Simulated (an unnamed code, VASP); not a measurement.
## One calculation of AlRu, two programs

```
Al Ru
1.0
     0.00000    6.00688    6.00688
     6.00688    0.00000    6.00688
     6.00688    6.00688    0.00000
Al Ru
16 16
Direct
  0.00000 0.00000 0.00000
  0.25000 0.25000 0.25000
  0.00000 0.00000 0.50000
  0.25000 0.25000 0.75000
  0.00000 0.50000 0.00000
  0.25000 0.75000 0.25000
  0.00000 0.50000 0.50000
  0.25000 0.75000 0.75000
  0.50000 0.00000 0.00000
  0.75000 0.25000 0.25000
  0.50000 0.00000 0.50000
  0.75000 0.25000 0.75000
  0.50000 0.50000 0.00000
  0.75000 0.75000 0.25000
  0.50000 0.50000 0.50000
  0.75000 0.75000 0.75000
  0.12500 0.12500 0.12500
  0.37500 0.37500 0.37500
  0.12500 0.12500 0.62500
  0.37500 0.37500 0.87500
  0.12500 0.62500 0.12500
  0.37500 0.87500 0.37500
  0.12500 0.62500 0.62500
  0.37500 0.87500 0.87500
  0.62500 0.12500 0.12500
  0.87500 0.37500 0.37500
  0.62500 0.12500 0.62500
  0.87500 0.37500 0.87500
  0.62500 0.62500 0.12500
  0.87500 0.87500 0.37500
  0.62500 0.62500 0.62500
  0.87500 0.87500 0.87500
```

Alike in both runs: task single point; functional PBE; k mesh 4 × 4 × 4; occupations methfessel-paxton of order 1, width 0.1 eV; no spin polarisation.

|  | VASP | unnamed code |
| --- | --- | --- |
| version | VASP 6.6.1 | unnamed code |
| potentials or method | VASP PAW PBE potentials, release 64 (Al, Ru_pv) | plane-wave PAW DFT |
| plane-wave cutoff (eV) | 520 | 420 |
| valence electrons in the cell | 272 | 304 |

```csv
,VASP,unnamed code,unnamed code less VASP
pressure (GPa),0.0,0.0,-0.01
```

VASP's potentials hold 272 valence electrons a cell and the unnamed code's 304, so a difference there can come from the potentials and not from the codes.

Time and hardware:

|  | VASP | unnamed code |
| --- | --- | --- |
| wall time | not given | 4.4 s |
| run on | 1 MPI rank | 8 threads |
| processor | AMD EPYC 7R13 (Zen 3) | Intel Xeon Platinum 8488C (Sapphire Rapids) |
| GPUs | 1 NVIDIA H100 GPU | none |
| launch command | `mpirun -np 1 vasp_std > vasp.out` | `dft run input.yaml --threads 8 --pin off --max-ram 18841MiB --backend cpu --events-out ev --progress --plain --runs-dir out` |

Each time is that of a single run on a host shared with other jobs, which can slow it. A time includes anything else that the run computed. The unnamed code was a development build. These times show the scale of the cost.
